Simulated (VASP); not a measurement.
# KF (Pm-3m) in VASP: single point with PBE

Aim: the single point of KF with PBE.

Everything below comes from runs of VASP 6.6.1. Logs are shortened: lines on timing, memory, paths and dates and some standing lists are left out, and cuts for length are marked.

## 1. The cell of the first run

Symmetry: Pm-3m, No. 221, cubic system. Conventional cell: a = 3.179 Å, b = 3.179 Å, c = 3.179 Å, α = 90.00°, β = 90.00°, γ = 90.00°. Within 3.6 Å of K (site symmetry m-3m) lie 8 F at 2.75 Å and 6 K at 3.18 Å. Within 3.6 Å of F (site symmetry m-3m) lie 8 K at 2.75 Å and 6 F at 3.18 Å.

## 2. Single point, PBE

The input, INCAR:

```
PREC     = Accurate       # precision mode
ENCUT    = 600            # plane-wave cutoff, eV
EDIFF    = 1E-6           # SCF threshold, eV
ISMEAR   = 0              # smearing method
SIGMA    = 0.01           # smearing width, eV
LREAL    = F              # projectors in reciprocal space
LASPH    = T              # aspherical terms in the spheres
NELM     = 120            # most SCF steps
ALGO     = Normal         # electronic algorithm
ISIF     = 2              # what is computed and relaxed
LWAVE    = F              # write WAVECAR
LCHARG   = T              # write CHGCAR
GGA      = PE             # functional
LELF     = T              # ELF
LVHAR    = T            
NBANDS   = 15             # bands
GGA_COMPAT= F
```

The input, KPOINTS:

```
Automatic mesh
0
Gamma
  8 8 8
```

The input, POSCAR:

```
KF
1.0
    3.1788706815      0.0000000000      0.0000000000
    0.0000000000      3.1788706815      0.0000000000
    0.0000000000      0.0000000000      3.1788706815
K F
1 1
Direct
    0.0000000000      0.0000000000      0.0000000000
    0.5000000000      0.5000000000      0.5000000000
```

Potentials or basis: VASP PAW PBE potentials, release 64 (K_sv, F).

On the command line:

```
$ cat potpaw_PBE.64/K_sv/POTCAR potpaw_PBE.64/F/POTCAR > POTCAR
$ mpirun -np 1 vasp_std > vasp.out
```

OUTCAR:

```text
PREC = Accurate
   ENCUT = 600
   EDIFF = 1E-6
   ISMEAR = 0
   LREAL = F
   LASPH = T
   NELM = 120
   ISIF = 2
   GGA = PE

 ion  position               nearest neighbor table
   1  0.000  0.000  0.000-   2 2.75   2 2.75   2 2.75   2 2.75   2 2.75   2 2.75   2 2.75   2 2.75

   2  0.500  0.500  0.500-   1 2.75   1 2.75   1 2.75   1 2.75   1 2.75   1 2.75   1 2.75   1 2.75

  LATTYP: Found a simple cubic cell.
 ALAT       =     3.1788706815

  Lattice vectors:

 A1 = (   3.1788706815,   0.0000000000,   0.0000000000)
 A2 = (   0.0000000000,   3.1788706815,   0.0000000000)
 A3 = (   0.0000000000,   0.0000000000,   3.1788706815)

Analysis of symmetry for initial positions (statically):
=====================================================================
 Subroutine PRICEL returns:
 Original cell was already a primitive cell.

 Routine SETGRP: Setting up the symmetry group for a
 simple cubic supercell.

 Subroutine GETGRP returns: Found 48 space group operations
 (whereof 48 operations were pure point group operations)
 out of a pool of 48 trial point group operations.

The static configuration has the point symmetry O_h .

Analysis of symmetry for dynamics (positions and initial velocities):
=====================================================================
 Subroutine PRICEL returns:
 Original cell was already a primitive cell.

 Routine SETGRP: Setting up the symmetry group for a
 simple cubic supercell.

 Subroutine GETGRP returns: Found 48 space group operations
 (whereof 48 operations were pure point group operations)
 out of a pool of 48 trial point group operations.

The dynamic configuration has the point symmetry O_h .

 Subroutine INISYM returns: Found 48 space group operations
 (whereof 48 operations are pure point group operations),
 and found     1 'primitive' translations

----------------------------------------------------------------------------------------

                                     Primitive cell

  volume of cell :      32.1232

  direct lattice vectors                    reciprocal lattice vectors
     3.178870681  0.000000000  0.000000000     0.314577125  0.000000000  0.000000000
     0.000000000  3.178870681  0.000000000     0.000000000  0.314577125  0.000000000
     0.000000000  0.000000000  3.178870681     0.000000000  0.000000000  0.314577125

  length of vectors
     3.178870681  3.178870681  3.178870681     0.314577125  0.314577125  0.314577125

  position of ions in fractional coordinates (direct lattice)
     0.000000000  0.000000000  0.000000000
     0.500000000  0.500000000  0.500000000

  ion indices of the primitive-cell ions
   primitive index   ion index
                 1           1
                 2           2

----------------------------------------------------------------------------------------

 KPOINTS: Automatic mesh

Automatic generation of k-mesh.
 Grid dimensions read from file:
 generate k-points for:    8    8    8

 Generating k-lattice:

  Cartesian coordinates                     Fractional coordinates (reciprocal lattice)
     0.039322141  0.000000000  0.000000000     0.125000000  0.000000000  0.000000000
     0.000000000  0.039322141  0.000000000     0.000000000  0.125000000  0.000000000
     0.000000000  0.000000000  0.039322141     0.000000000  0.000000000  0.125000000

  Length of vectors
     0.039322141  0.039322141  0.039322141

  Shift w.r.t. Gamma in fractional coordinates (k-lattice)
     0.000000000  0.000000000  0.000000000

 Subroutine IBZKPT returns following result:
 ===========================================

 Found     35 irreducible k-points:

 Following reciprocal coordinates:
            Coordinates               Weight
  0.000000  0.000000  0.000000      1.000000
  0.125000  0.000000  0.000000      6.000000
  0.250000  0.000000  0.000000      6.000000
  0.375000  0.000000  0.000000      6.000000
  0.500000  0.000000  0.000000      3.000000
  0.125000  0.125000  0.000000     12.000000
[... 16 lines left out ...]
  0.375000  0.375000  0.125000     24.000000
  0.500000  0.375000  0.125000     24.000000
 [... further k-points ...]
   k-points           NKPTS =     35   k-points in BZ     NKDIM =     35   number of bands    NBANDS=     15
   number of dos      NEDOS =    301   number of ions     NIONS =      2
   total plane-waves  NPLWV =  21952
   dimension x,y,z NGX =    28 NGY =   28 NGZ =   28
   dimension x,y,z NGXF=    56 NGYF=   56 NGZF=   56
   ions per type =               1   1
   NGX,Y,Z   is equivalent  to a cutoff of  14.64, 14.64, 14.64 a.u.
   NGXF,Y,Z  is equivalent  to a cutoff of  29.29, 29.29, 29.29 a.u.
 SYSTEM =  unknown system
   PREC   = accura    normal or accurate (medium, high low for compatibility)
   ISTART =      0    job   : 0-new  1-cont  2-samecut
   ICHARG =      2    charge: 1-file 2-atom 10-const
   ISPIN  =      1    spin polarized calculation?
   LNONCOLLINEAR =      F non collinear calculations
   LSORBIT =      F    spin-orbit coupling
   LASPH  =      T    aspherical Exc in radial PAW
   ENCUT  =  600.0 eV  44.10 Ry    6.64 a.u.   6.35  6.35  6.35*2*pi/ulx,y,z
   NELM   =    120;   NELMIN=  2; NELMDL= -5     # of ELM steps
   EDIFF  = 0.1E-05   stopping-criterion for ELM
   LREAL  =      F    real-space projection
   EDIFFG = 0.1E-04   stopping-criterion for IOM
   NSW    =      0    number of steps for IOM
   IBRION =     -1    ionic relax: 0-MD 1-quasi-New 2-CG
   NFREE  =      0    steps in history (QN), initial steepest desc. (CG)
   ISIF   =      2    stress and relaxation
   ISYM   =      2    0-nonsym 1-usesym 2-fastsym
   POTIM  = 0.5000    time-step for ionic-motion
   TEBEG  =    0.0;   TEEND  =   0.0 temperature during run
   PSTRESS=    0.0 pullay stress
   NELECT =      16.0000    total number of electrons
   NUPDOWN=      -1.0000    fix difference up-down
   EMIN   =  10.00;   EMAX   =-10.00  energy-range for DOS
   EFERMI =   0.00;   METHOD = LEGACY
   ISMEAR =     0;   SIGMA  =   0.01  broadening in eV -4-tet -1-fermi 0-gaus
   EFERMI_NEDOS =   21; number of points for ismear=-14 and -15
   IALGO  =     38    algorithm
   IMIX   =      4    mixing-type and parameters
     AMIX     =   0.40;   BMIX     =  1.00
     AMIX_MAG =   1.60;   BMIX_MAG =  1.00
  volume/ion in A,a.u.               =      16.06       108.39
  Fermi-wavevector in a.u.,A,eV,Ry     =   1.297703  2.452303 22.912660  1.684033
  Thomas-Fermi vector in A             =   2.429078
   LORBIT       =      0    0 simple, 1 ext, 2 COOP (PROOUT), +10 PAW based schemes
   GGA     = PE    functional components
   LHFCALC =     F    Hartree Fock is set to
   AEXX    =    0.0000 exact exchange contribution
   IVDW    =     0    specifies the selected vdW correction
   LEPSILON=     F    determine dielectric tensor
   LRPA    =     F    only Hartree local field effects (RPA)
 non-spin polarized calculation
 Gauss-broadening in eV      SIGMA  =   0.01
  energy-cutoff  :      600.00
  volume of cell :       32.12
 maximum number of plane-waves:      1108
 NGX is ok and might be reduce to    28
   NGX = 13   NGY = 13   NGZ = 13

 number of electron      15.9999991 magnetization

 Free energy of the ion-electron system (eV)
  ---------------------------------------------------
  ext. energy  EPLUGINS =         0.00000000
  ---------------------------------------------------
  free energy    TOTEN  =        -8.07031826 eV

  energy without entropy =       -8.07031826  energy(sigma->0) =       -8.07031826

 E-fermi :  -1.6539     XC(G=0):  -9.3915

 val. band max:       -1.7946842245   @ k =   0.5000   0.5000   0.0000
 cond. band min:       5.0039402764   @ k =   0.0000   0.0000   0.0000
 fundamental gap:      6.7986245009
 Fermi energy:        -1.6539314978

 k-point     1 :       0.0000    0.0000    0.0000
  band No.  band energies     occupation
      1     -28.6517      2.00000
      2     -20.7598      2.00000
      3     -11.5840      2.00000
      4     -11.5840      2.00000
      5     -11.5840      2.00000
      6      -1.8319      2.00000
      7      -1.8319      2.00000
      8      -1.8319      2.00000
      9       5.0039      0.00000
     10       6.5815      0.00000
     11       6.5815      0.00000
     12      12.4920      0.00000
     13      12.4920      0.00000
     14      12.4920      0.00000
     15      20.2351      0.00000

 k-point     2 :       0.1250    0.0000    0.0000
  band No.  band energies     occupation
      1     -28.6278      2.00000
      2     -20.7673      2.00000
      3     -11.7088      2.00000
      4     -11.5639      2.00000
      5     -11.5639      2.00000
      6      -2.0559      2.00000
      7      -1.8526      2.00000
      8      -1.8526      2.00000
      9       5.4421      0.00000
     10       6.7093      0.00000
     11       6.9806      0.00000
     12      12.2171      0.00000
     13      12.2171      0.00000
     14      12.5439      0.00000
     15      18.9525      0.00000

 k-point     3 :       0.2500    0.0000    0.0000
  band No.  band energies     occupation
      1     -28.5692      2.00000
      2     -20.7870      2.00000
      3     -11.9947      2.00000
      4     -11.5149      2.00000
      5     -11.5149      2.00000
      6      -2.5374      2.00000
      7      -1.9043      2.00000
      8      -1.9043      2.00000
      9       6.4900      0.00000
     10       7.0498      0.00000
     11       8.0290      0.00000
     12      11.6530      0.00000
     13      11.6530      0.00000
     14      12.6732      0.00000
     15      17.5101      0.00000

 k-point     4 :       0.3750    0.0000    0.0000
  band No.  band energies     occupation
      1     -28.5092      2.00000
      2     -20.8096      2.00000
      3     -12.2607      2.00000
      4     -11.4651      2.00000
      5     -11.4651      2.00000
      6      -2.9598      2.00000
      7      -1.9582      2.00000
      8      -1.9582      2.00000
      9       7.4516      0.00000
     10       7.5732      0.00000
     11       9.2570      0.00000
     12      11.1867      0.00000
     13      11.1867      0.00000
     14      12.8087      0.00000
     15      16.0052      0.00000
[... 307 lines left out ...]
 k-point    22 :       0.5000    0.2500    0.1250
  band No.  band energies     occupation
      1     -28.3992      2.00000
      2     -20.7267      2.00000
      3     -12.4303      2.00000
      4     -11.9834      2.00000
      5     -11.5506      2.00000
      6      -2.7331      2.00000
      7      -2.2999      2.00000
      8      -1.9654      2.00000
      9       8.0966      0.00000
     10       8.1813      0.00000
     11       9.7376      0.00000
     12      10.1450      0.00000
     13      11.0000      0.00000
     14      12.7855      0.00000
     15      15.5524      0.00000

 k-point    23 :       0.3750    0.3750    0.1250
  band No.  band energies     occupation
      1     -28.3724      2.00000
      2     -20.6923      2.00000
      3     -12.3550      2.00000
      4     -12.3015      2.00000
      5     -11.5260      2.00000
      6      -2.5570      2.00000
      7      -2.4221      2.00000
      8      -1.9914      2.00000
      9       7.6138      0.00000
     10       8.1008      0.00000
     11      10.2683      0.00000
     12      10.3598      0.00000
     13      11.3842      0.00000
     14      12.1181      0.00000
     15      16.1658      0.00000

 k-point    24 :       0.5000    0.3750    0.1250
  band No.  band energies     occupation
      1     -28.3519      2.00000
      2     -20.6750      2.00000
      3     -12.4651      2.00000
      4     -12.3391      2.00000
      5     -11.5079      2.00000
      6      -2.5646      2.00000
      7      -2.4458      2.00000
      8      -1.9814      2.00000
      9       7.4346      0.00000
     10       8.0650      0.00000
     11      10.0941      0.00000
     12      10.3051      0.00000
     13      11.7811      0.00000
     14      13.3396      0.00000
     15      15.1813      0.00000

 [... further k-points ...]

------------------------ aborting loop because EDIFF is reached ----------------------------------------

  FORCE on cell =-STRESS in cart. coord.  units (eV):
  Direction    XX          YY          ZZ          XY          YZ          ZX
  --------------------------------------------------------------------------------------
  -------------------------------------------------------------------------------------
  Total        0.5914956      0.5914956      0.5914956     -0.0000000      0.0000000     -0.0000000
  in kB       29.5014599     29.5014599     29.5014599     -0.0000000      0.0000000     -0.0000000
  external PRESSURE =      29.5014599 kB  Pullay stress =       0.0000000 kB

 VOLUME and BASIS-vectors are now :
 -----------------------------------------------------------------------------
  energy-cutoff  :      600.00
  volume of cell :       32.12
      direct lattice vectors                 reciprocal lattice vectors
     3.178870681  0.000000000  0.000000000     0.314577125  0.000000000  0.000000000
     0.000000000  3.178870681  0.000000000     0.000000000  0.314577125  0.000000000
     0.000000000  0.000000000  3.178870681     0.000000000  0.000000000  0.314577125

 POSITION                                       TOTAL-FORCE (eV/Angst)
 -----------------------------------------------------------------------------------
      0.00000      0.00000      0.00000         0.000000      0.000000      0.000000
      1.58944      1.58944      1.58944         0.000000      0.000000      0.000000
 -----------------------------------------------------------------------------------
    total drift:                                0.000000      0.000000      0.000000

  FREE ENERGIE OF THE ION-ELECTRON SYSTEM (eV)
  ---------------------------------------------------
  free  energy   TOTEN  =        -8.0703182600 eV

  energy  without entropy=       -8.0703182600  energy(sigma->0) =       -8.07031826
```

Run time: 39 s. Hardware: 1 thread of AMD EPYC 7R13, shared host; peak memory 0.14 GiB.

What came out:

```
Free energy            : -8.0703 eV
Pressure               : 3.0 GPa
Band gap on the k mesh : 6.80 eV, indirect (least direct gap 6.84 eV)
```

A k mesh can miss the band edges. Expect the measured gap to be larger: semilocal functionals such as PBE lack the derivative discontinuity.
